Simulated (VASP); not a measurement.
HfO2, 3 atoms in the cell. The cell holds a slab with vacuum, 3 atoms: a = 3.232 Å, b = 3.232 Å, c = 29.276 Å, α = 90.00°, β = 90.00°, γ = 120.00°. 

* Program: VASP 6.6.1
* Task: single point
* Functional: r2SCAN
* Potentials or basis: VASP PAW PBE potentials, release 64 (Hf_pv, O)
* Cutoff: 520 eV
* k mesh: 12 × 12 × 1
* Occupations: gaussian, width 0.01 eV
* Spin: no spin polarisation
* Dipole correction: yes
* Further INCAR settings: ALGO = Normal; EDIFF = 1e-07; NBANDS = 18

Potentials or basis: VASP PAW PBE potentials, release 64 (Hf_pv, O).

Run with:

```sh
$ cat potpaw_PBE.64/Hf_pv/POTCAR potpaw_PBE.64/O/POTCAR > POTCAR
$ cp INCAR.step1 INCAR
$ mpirun -np 1 vasp_std > vasp.out
$ cp INCAR.step2 INCAR
$ mpirun -np 1 vasp_std > vasp.out
```

Hardware: 1 thread of Intel(R) Xeon(R) 6975P-C (Granite Rapids) (shared host).

Estimate the wall time of this run.

Wall time 4.9 min on 1 thread of Intel(R) Xeon(R) 6975P-C (Granite Rapids) (shared host), peak memory 0.45 GiB. Counts: k points 19.
